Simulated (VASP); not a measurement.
# CsAs2 (Fm-3m) in VASP: a series of runs

The runs below take CsAs2 through relaxation of cell and atoms, single point, with PBE.

Everything below comes from runs of VASP 6.6.1. Logs are shortened: lines on timing, memory, paths and dates and some standing lists are left out, and cuts for length are marked.

## Step 1: The cell of the first run

The structure is cubic, space group Fm-3m (No. 225). The conventional cell has a = 7.300 Å, b = 7.300 Å, c = 7.300 Å, α = 90.00°, β = 90.00°, γ = 90.00°. Cs (site symmetry m-3m) has 8 As at 3.16 Å within 4.2 Å. As (site symmetry -43m) has 4 Cs at 3.16 Å and 6 As at 3.65 Å within 4.2 Å.

The cell was generated, and may not be a known phase.

## Step 2: Relaxation of cell and atoms, PBE

File INCAR:

```
SYSTEM = CsAs2
PREC     = Accurate       ! precision mode
ENCUT    = 500            ! plane-wave cutoff, eV
EDIFF    = 1E-7           ! SCF threshold, eV
ISMEAR   = 0              ! smearing method
SIGMA    = 0.1            ! smearing width, eV
LREAL    = .FALSE.        ! projectors in reciprocal space
LASPH    = .TRUE.         ! aspherical terms in the spheres
NELM     = 120            ! most SCF steps
ALGO     = Normal         ! electronic algorithm
ISIF     = 3              ! what is computed and relaxed
LWAVE    = .FALSE.        ! write WAVECAR
LCHARG   = .FALSE.        ! write CHGCAR
GGA      = PE             ! functional
IBRION   = 2              ! ionic algorithm
NSW      = 90             ! ionic steps
EDIFFG   = -0.04          ! ionic threshold
GGA_COMPAT= .FALSE.      
NELMIN   = 4
```

File KPOINTS:

```
Automatic mesh
0
G
  4 4 4
  0 0 0
```

File POSCAR:

```
CsAs2
1.0
    0.0000000000      3.6499245900      3.6499245900
    3.6499245900      0.0000000000      3.6499245900
    3.6499245900      3.6499245900      0.0000000000
Cs As
1 2
Direct
    0.0000000000      0.0000000000      0.0000000000
    0.2500000000      0.2500000000      0.2500000000
    0.7500000000      0.7500000000      0.7500000000
```

Potentials or basis: VASP PAW PBE potentials, release 64 (Cs_sv, As).

Launch:

```console
$ cat potpaw_PBE.64/Cs_sv/POTCAR potpaw_PBE.64/As/POTCAR > POTCAR
$ mpirun -np 1 vasp_std > vasp.out
```

OUTCAR:

```text
SYSTEM = CsAs2
   PREC = Accurate
   ENCUT = 500
   EDIFF = 1E-7
   ISMEAR = 0
   LREAL = .FALSE.
   LASPH = .TRUE.
   NELM = 120
   ISIF = 3
   GGA = PE
   IBRION = 2
   NSW = 90
   EDIFFG = -0.04
   NELMIN = 4

 ion  position               nearest neighbor table
   1  0.000  0.000  0.000-
   2  0.250  0.250  0.250-
   3  0.750  0.750  0.750-

  LATTYP: Found a face centered cubic cell.
 ALAT       =     7.2998491800

  Lattice vectors:

 A1 = (   0.0000000000,   3.6499245900,   3.6499245900)
 A2 = (   3.6499245900,   0.0000000000,   3.6499245900)
 A3 = (   3.6499245900,   3.6499245900,   0.0000000000)

Analysis of symmetry for initial positions (statically):
=====================================================================
 Subroutine PRICEL returns:
 Original cell was already a primitive cell.

 Routine SETGRP: Setting up the symmetry group for a
 face centered cubic supercell.

 Subroutine GETGRP returns: Found 48 space group operations
 (whereof 48 operations were pure point group operations)
 out of a pool of 48 trial point group operations.

The static configuration has the point symmetry O_h .

Analysis of symmetry for dynamics (positions and initial velocities):
=====================================================================
 Subroutine PRICEL returns:
 Original cell was already a primitive cell.

 Routine SETGRP: Setting up the symmetry group for a
 face centered cubic supercell.

 Subroutine GETGRP returns: Found 48 space group operations
 (whereof 48 operations were pure point group operations)
 out of a pool of 48 trial point group operations.

The dynamic configuration has the point symmetry O_h .

 Subroutine INISYM returns: Found 48 space group operations
 (whereof 48 operations are pure point group operations),
 and found     1 'primitive' translations

----------------------------------------------------------------------------------------

                                     Primitive cell

  volume of cell :      97.2482

  direct lattice vectors                    reciprocal lattice vectors
     0.000000000  3.649924590  3.649924590    -0.136989132  0.136989132  0.136989132
     3.649924590  0.000000000  3.649924590     0.136989132 -0.136989132  0.136989132
     3.649924590  3.649924590  0.000000000     0.136989132  0.136989132 -0.136989132

  length of vectors
     5.161772857  5.161772857  5.161772857     0.237272136  0.237272136  0.237272136

  position of ions in fractional coordinates (direct lattice)
     0.000000000  0.000000000  0.000000000
     0.250000000  0.250000000  0.250000000
     0.750000000  0.750000000  0.750000000

  ion indices of the primitive-cell ions
   primitive index   ion index
                 1           1
                 2           2
                 3           3

----------------------------------------------------------------------------------------

 KPOINTS: Automatic mesh

Automatic generation of k-mesh.
 Grid dimensions read from file:
 generate k-points for:    4    4    4

 Generating k-lattice:

  Cartesian coordinates                     Fractional coordinates (reciprocal lattice)
    -0.034247283  0.034247283  0.034247283     0.250000000  0.000000000  0.000000000
     0.034247283 -0.034247283  0.034247283     0.000000000  0.250000000  0.000000000
     0.034247283  0.034247283 -0.034247283     0.000000000  0.000000000  0.250000000

  Length of vectors
     0.059318034  0.059318034  0.059318034

  Shift w.r.t. Gamma in fractional coordinates (k-lattice)
     0.000000000  0.000000000  0.000000000

 Subroutine IBZKPT returns following result:
 ===========================================

 Found      8 irreducible k-points:

 Following reciprocal coordinates:
            Coordinates               Weight
  0.000000  0.000000  0.000000      1.000000
  0.250000  0.000000  0.000000      8.000000
  0.500000  0.000000  0.000000      4.000000
  0.250000  0.250000  0.000000      6.000000
  0.500000  0.250000  0.000000     24.000000
 -0.250000  0.250000  0.000000     12.000000
  0.500000  0.500000  0.000000      3.000000
 -0.250000  0.500000  0.250000      6.000000
   k-points           NKPTS =      8   k-points in BZ     NKDIM =      8   number of bands    NBANDS=     13
   number of dos      NEDOS =    301   number of ions     NIONS =      3
   total plane-waves  NPLWV =  64000
   dimension x,y,z NGX =    40 NGY =   40 NGZ =   40
   dimension x,y,z NGXF=    80 NGYF=   80 NGZF=   80
   ions per type =               1   2
   NGX,Y,Z   is equivalent  to a cutoff of  12.88, 12.88, 12.88 a.u.
   NGXF,Y,Z  is equivalent  to a cutoff of  25.77, 25.77, 25.77 a.u.
 SYSTEM =  CsAs2
   PREC   = accura    normal or accurate (medium, high low for compatibility)
   ISTART =      0    job   : 0-new  1-cont  2-samecut
   ICHARG =      2    charge: 1-file 2-atom 10-const
   ISPIN  =      1    spin polarized calculation?
   LNONCOLLINEAR =      F non collinear calculations
   LSORBIT =      F    spin-orbit coupling
   LASPH  =      T    aspherical Exc in radial PAW
   ENCUT  =  500.0 eV  36.75 Ry    6.06 a.u.   9.41  9.41  9.41*2*pi/ulx,y,z
   NELM   =    120;   NELMIN=  4; NELMDL= -5     # of ELM steps
   EDIFF  = 0.1E-06   stopping-criterion for ELM
   LREAL  =      F    real-space projection
   EDIFFG = -.4E-01   stopping-criterion for IOM
   NSW    =     90    number of steps for IOM
   IBRION =      2    ionic relax: 0-MD 1-quasi-New 2-CG
   NFREE  =      1    steps in history (QN), initial steepest desc. (CG)
   ISIF   =      3    stress and relaxation
   ISYM   =      2    0-nonsym 1-usesym 2-fastsym
   POTIM  = 0.5000    time-step for ionic-motion
   TEBEG  =    0.0;   TEEND  =   0.0 temperature during run
   PSTRESS=    0.0 pullay stress
   NELECT =      19.0000    total number of electrons
   NUPDOWN=      -1.0000    fix difference up-down
   EMIN   =  10.00;   EMAX   =-10.00  energy-range for DOS
   EFERMI =   0.00;   METHOD = LEGACY
   ISMEAR =     0;   SIGMA  =   0.10  broadening in eV -4-tet -1-fermi 0-gaus
   EFERMI_NEDOS =   21; number of points for ismear=-14 and -15
   IALGO  =     38    algorithm
   IMIX   =      4    mixing-type and parameters
     AMIX     =   0.40;   BMIX     =  1.00
     AMIX_MAG =   1.60;   BMIX_MAG =  1.00
  volume/ion in A,a.u.               =      32.42       218.75
  Fermi-wavevector in a.u.,A,eV,Ry     =   0.949946  1.795137 12.277856  0.902397
  Thomas-Fermi vector in A             =   2.078276
   LORBIT       =      0    0 simple, 1 ext, 2 COOP (PROOUT), +10 PAW based schemes
   GGA     = PE    functional components
   LHFCALC =     F    Hartree Fock is set to
   AEXX    =    0.0000 exact exchange contribution
   IVDW    =     0    specifies the selected vdW correction
   LEPSILON=     F    determine dielectric tensor
   LRPA    =     F    only Hartree local field effects (RPA)
 conjugate gradient relaxation of ions
 non-spin polarized calculation
 Gauss-broadening in eV      SIGMA  =   0.10
  energy-cutoff  :      500.00
  volume of cell :       97.25
 maximum number of plane-waves:      2488
 NGX is ok and might be reduce to    40

--------------------------------------- Ionic step        1  -------------------------------------------

 number of electron      18.9999998 magnetization

 Free energy of the ion-electron system (eV)
  ---------------------------------------------------
  ext. energy  EPLUGINS =         0.00000000
  ---------------------------------------------------
  free energy    TOTEN  =        -6.99879613 eV

  energy without entropy =       -6.98735849  energy(sigma->0) =       -6.99307731

------------------------ aborting loop because EDIFF is reached ----------------------------------------

  FORCE on cell =-STRESS in cart. coord.  units (eV):
  Direction    XX          YY          ZZ          XY          YZ          ZX
  --------------------------------------------------------------------------------------
  -------------------------------------------------------------------------------------
  Total        2.2273180      2.2273180      2.2273180     -0.0000000     -0.0000000      0.0000000
  in kB       36.6953582     36.6953582     36.6953582     -0.0000000     -0.0000000      0.0000000
  external PRESSURE =      36.6953582 kB  Pullay stress =       0.0000000 kB

 VOLUME and BASIS-vectors are now :
 -----------------------------------------------------------------------------
  energy-cutoff  :      500.00
  volume of cell :       97.25
      direct lattice vectors                 reciprocal lattice vectors
     0.000000000  3.649924590  3.649924590    -0.136989132  0.136989132  0.136989132
     3.649924590  0.000000000  3.649924590     0.136989132 -0.136989132  0.136989132
     3.649924590  3.649924590  0.000000000     0.136989132  0.136989132 -0.136989132
[... 38 lines left out ...]
 POSITION                                       TOTAL-FORCE (eV/Angst)
 -----------------------------------------------------------------------------------
     -0.00000      3.78065      3.78065        -0.000000     -0.000000     -0.000000
      1.89033      1.89033      1.89033         0.000000      0.000000      0.000000
      5.67098      5.67098      5.67098         0.000000     -0.000000     -0.000000
 -----------------------------------------------------------------------------------
    total drift:                               -0.000000     -0.000000      0.000000

  FREE ENERGIE OF THE ION-ELECTRON SYSTEM (eV)
  ---------------------------------------------------
  free  energy   TOTEN  =        -7.1408115564 eV

  energy  without entropy=       -7.1285538924  energy(sigma->0) =       -7.13468272

--------------------------------------- Ionic step        3  -------------------------------------------

 number of electron      18.9999996 magnetization

 Free energy of the ion-electron system (eV)
  ---------------------------------------------------
  ext. energy  EPLUGINS =         0.00000000
  ---------------------------------------------------
  free energy    TOTEN  =        -7.15159077 eV

  energy without entropy =       -7.13845102  energy(sigma->0) =       -7.14502089

 E-fermi :   1.0425     XC(G=0):  -8.1133

 val. band max:        0.9124335556   @ k =  -0.2500   0.5000   0.2500
 cond. band min:       1.0707410881   @ k =  -0.2500   0.2500   0.0000
 fundamental gap:      0.1583075325
 Fermi energy:         1.0425113825

 k-point     1 :       0.0000    0.0000    0.0000
  band No.  band energies     occupation
      1     -19.6799      2.00000
      2      -9.0832      2.00000
      3      -7.9952      2.00000
      4      -6.6903      2.00000
      5      -6.6903      2.00000
      6      -6.6903      2.00000
      7      -0.6100      2.00000
      8      -0.6100      2.00000
      9      -0.6100      2.00000
     10       1.9633      0.00000
     11       1.9633      0.00000
     12       1.9633      0.00000
     13       5.5928      0.00000

 k-point     2 :       0.2500    0.0000    0.0000
  band No.  band energies     occupation
      1     -19.6677      2.00000
      2      -9.1999      2.00000
      3      -8.2706      2.00000
      4      -6.7340      2.00000
      5      -6.7340      2.00000
      6      -6.3222      2.00000
      7      -0.3137      2.00000
      8      -0.3137      2.00000
      9       0.1042      2.00000
     10       1.1842      0.04510
     11       1.5327      0.00000
[... 118 lines left out ...]
 POSITION                                       TOTAL-FORCE (eV/Angst)
 -----------------------------------------------------------------------------------
      0.00000      0.00000      0.00000        -0.000000      0.000000     -0.000000
      1.92231      1.92231      1.92231         0.000000      0.000000      0.000000
      5.76693      5.76693      5.76693        -0.000000     -0.000000      0.000000
 -----------------------------------------------------------------------------------
    total drift:                               -0.000000     -0.000000      0.000000

  FREE ENERGIE OF THE ION-ELECTRON SYSTEM (eV)
  ---------------------------------------------------
  free  energy   TOTEN  =        -7.1515907682 eV

  energy  without entropy=       -7.1384510189  energy(sigma->0) =       -7.14502089

 reached required accuracy - stopping structural energy minimisation
```

Wall time 1.8 min (1 thread of Intel Xeon 8481C, shared host); peak memory 0.24 GiB.

Results:

```yaml
Free_energy: -7.1516 eV
Relaxed_volume: 37.89 Å³/atom
Relaxed_cell: a = 5.437 Å, b = 5.437 Å, c = 5.437 Å, α = 60.00°, β = 60.00°, γ = 60.00°
Space_group_after_relaxing_to_0.1_Å: Fm-3m (No. 225)
Energy_gained_by_relaxing: 50.9 meV/atom
Ionic_steps: 3
Pressure_after_relaxing: -0.1 GPa
Band_gap_on_the_k_mesh: zero (an odd number of electrons rules out a gap without spin polarisation)
```

Step by step:
```
step  energy change (eV)  largest force (eV/Å)  pressure (GPa)  volume (Å³)
   1              0.0000                0.0000            3.67        97.25
   2             -0.1420                0.0000            0.81       108.08
   3             -0.1528                0.0000           -0.14       113.66
```

Final structure:
```
CELL_PARAMETERS angstrom
0.00000 3.84462 3.84462
3.84462 0.00000 3.84462
3.84462 3.84462 0.00000
ATOMIC_POSITIONS crystal
Cs 0.00000 0.00000 0.00000
As 0.25000 0.25000 0.25000
As 0.75000 0.75000 0.75000
```

Caveat: the k points lie up to 0.35 Å⁻¹ apart in the final cell, too coarse for converged energies and pressures of a metal; the volume moved by over 15 % at a fixed basis, so the end points are rough; spin-orbit coupling is left out, which moves the levels of the heavy elements; an odd number of electrons without spin polarisation forces a metal; a magnetic or distorted state may lie lower.

## Step 3: Single point, PBE

File INCAR:

```
SYSTEM = CsAs2
ALGO = Normal ; EDIFF = 1E-6
ENCUT = 500 ; GGA = PE
GGA_COMPAT = .False. ; ISIF = 2
ISMEAR = 0 ; LASPH = .True.
LCHARG = .False. ; LREAL = .False.
LWAVE = .False. ; NBANDS = 16
NELM = 120 ; PREC = Accurate
SIGMA = 0.1
```

File KPOINTS:

```
k-points
0
Gamma
  4 4 4
  0 0 0
```

POSCAR is that of step 2.

Potentials or basis: VASP PAW PBE potentials, release 64 (Cs_sv, As).

Launch:

```console
$ cat potpaw_PBE.64/Cs_sv/POTCAR potpaw_PBE.64/As/POTCAR > POTCAR
$ mpirun -np 1 vasp_std > vasp.out
```

Run time: 17 s. Hardware: 1 thread of Intel Xeon 8481C, shared host; peak memory 0.23 GiB.

It converged, with:

| Property | Result |
| --- | --- |
| Free energy | -6.9988 eV |
| Pressure | 3.7 GPa |
| Band gap on the k mesh | zero (an odd number of electrons rules out a gap without spin polarisation) |

Levels at points of the mesh, in eV from the Fermi level:
```tsv
k point	band 6	band 7	band 8	band 9	band 10	band 11	band 12	band 13
(0.00, 0.00, 0.00)	-7.99	-2.18	-2.18	-2.18	1.06	1.06	1.06	4.25
(0.50, 0.00, 0.00)	-6.69	-1.45	-1.45	-0.51	-0.34	0.25	0.25	5.32
(0.50, 0.50, 0.00)	-6.34	-2.77	-0.66	-0.66	0.70	0.70	1.57	4.13
```

Caveat: the k points lie up to 0.37 Å⁻¹ apart, too coarse for converged energies and pressures of a metal; spin-orbit coupling is left out, which moves the levels of the heavy elements; an odd number of electrons without spin polarisation forces a metal; a magnetic or distorted state may lie lower.

The gap in the log of VASP goes by the Fermi energy; the results here count the filled bands.